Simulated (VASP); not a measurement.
Set up this calculation in VASP 6.6.1, as the native input.

```yaml
Task: single point
Functional: PBEsol
Potentials_or_basis: VASP PAW PBE potentials, release 64 (Lu)
Cutoff: 520 eV
k_mesh: 13 × 13 × 8
Occupations: fermi-dirac, width 0.03 eV
Spin: no spin polarisation
Dipole_correction: no
k_mesh_for_the_DOS: 20 × 20 × 12
Occupations_for_the_DOS: tetrahedron
Further_INCAR_settings: ALGO = Normal; EDIFF = 1e-07; NBANDS = 32
```

Crystal: Lu.

```
Lu
1.0
     3.50990    0.00000    0.00000
    -1.75495    3.03966    0.00000
     0.00000    0.00000    5.56660
Lu
2
Direct
  0.33333 0.66667 0.25000
  0.66667 0.33333 0.75000
```

These files were run (other wordings do the same):

POSCAR

```
Lu
1.0
    3.5098988894      0.0000000000      0.0000000000
   -1.7549494447      3.0396616030      0.0000000000
    0.0000000000      0.0000000000      5.5666000000
Lu
2
Direct
    0.3333333333      0.6666666667      0.2500000000
    0.6666666667      0.3333333333      0.7500000000
```

INCAR.step1

```
ALGO     = Normal         # electronic algorithm
EDIFF    = 1E-7           # SCF threshold, eV
ENCUT    = 520            # plane-wave cutoff, eV
GGA      = PS             # functional
ISIF     = 2              # what is computed and relaxed
ISMEAR   = -1             # smearing method
LASPH    = True           # aspherical terms in the spheres
LCHARG   = True           # write CHGCAR
LREAL    = False          # projectors in reciprocal space
LWAVE    = False          # write WAVECAR
NBANDS   = 32             # bands
NELM     = 80             # most SCF steps
PREC     = Accurate       # precision mode
SIGMA    = 0.03           # smearing width, eV
```

KPOINTS.step1

```
k-points
0
Gamma
  13 13 8
```

INCAR.step2

```
ALGO     = Normal         # electronic algorithm
EDIFF    = 1E-7           # SCF threshold, eV
ENCUT    = 520            # plane-wave cutoff, eV
GGA      = PS             # functional
ICHARG   = 11             # starting density
ISIF     = 2              # what is computed and relaxed
ISMEAR   = -5             # smearing method
LASPH    = True           # aspherical terms in the spheres
LCHARG   = False          # write CHGCAR
LORBIT   = 11             # projections on sites
LREAL    = False          # projectors in reciprocal space
LWAVE    = False          # write WAVECAR
NBANDS   = 32             # bands
NEDOS    = 2001           # points of the DOS
NELM     = 80             # most SCF steps
PREC     = Accurate       # precision mode
SIGMA    = 0.03           # smearing width, eV
```

KPOINTS.step2

```
k-points
0
Gamma
  20 20 12
```

Potentials or basis: VASP PAW PBE potentials, release 64 (Lu).

Run with:

```sh
$ cat potpaw_PBE.64/Lu/POTCAR > POTCAR
$ cp INCAR.step1 INCAR
$ cp KPOINTS.step1 KPOINTS
$ mpirun -np 1 vasp_std > vasp.out
$ cp INCAR.step2 INCAR
$ cp KPOINTS.step2 KPOINTS
$ mpirun -np 1 vasp_std > vasp.out
```

Results of the run:

```yaml
Valence_electrons_inside_the_program's_atomic_spheres: Lu 23.13
```

Wall time 4.8 min on 1 thread of Intel(R) Xeon(R) 6975P-C (Granite Rapids) (shared host), peak memory 0.55 GiB.
